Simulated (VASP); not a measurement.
ScAl3, 4 atoms in the cell. It takes space group Pm-3m (No. 221, cubic). Conventional cell: a = 4.080 Å, b = 4.080 Å, c = 4.080 Å, α = 90.00°, β = 90.00°, γ = 90.00°. Within 3.8 Å of Al (site symmetry 4/mmm) lie 8 Al at 2.88 Å and 4 Sc at 2.88 Å. Within 3.8 Å of Sc (site symmetry m-3m) lie 12 Al at 2.88 Å. 

- Program: VASP 6.6.1
- Task: single point
- Functional: PBE
- Potentials or basis: VASP PAW PBE potentials, release 64 (Al, Sc_sv)
- Cutoff: 500 eV
- k mesh: 10 × 10 × 10
- Occupations: gaussian, width 0.1 eV
- Spin: no spin polarisation
- Dipole correction: no
- Further INCAR settings: ALGO = Normal; EDIFF = 1e-06; NBANDS = 18

Potentials or basis: VASP PAW PBE potentials, release 64 (Al, Sc_sv).

Run with:

```bash
$ cat potpaw_PBE.64/Al/POTCAR potpaw_PBE.64/Sc_sv/POTCAR > POTCAR
$ mpirun -np 1 vasp_std > vasp.out
```

Hardware: 1 thread of Intel(R) Xeon(R) Processor (Emerald Rapids), on a shared host.

Q: How long does it take, and how much memory?

A: Wall time 93 s on 1 thread of Intel(R) Xeon(R) Processor (Emerald Rapids) (shared host), peak memory 0.2 GiB. Counts: scf iterations 13, k points 56.
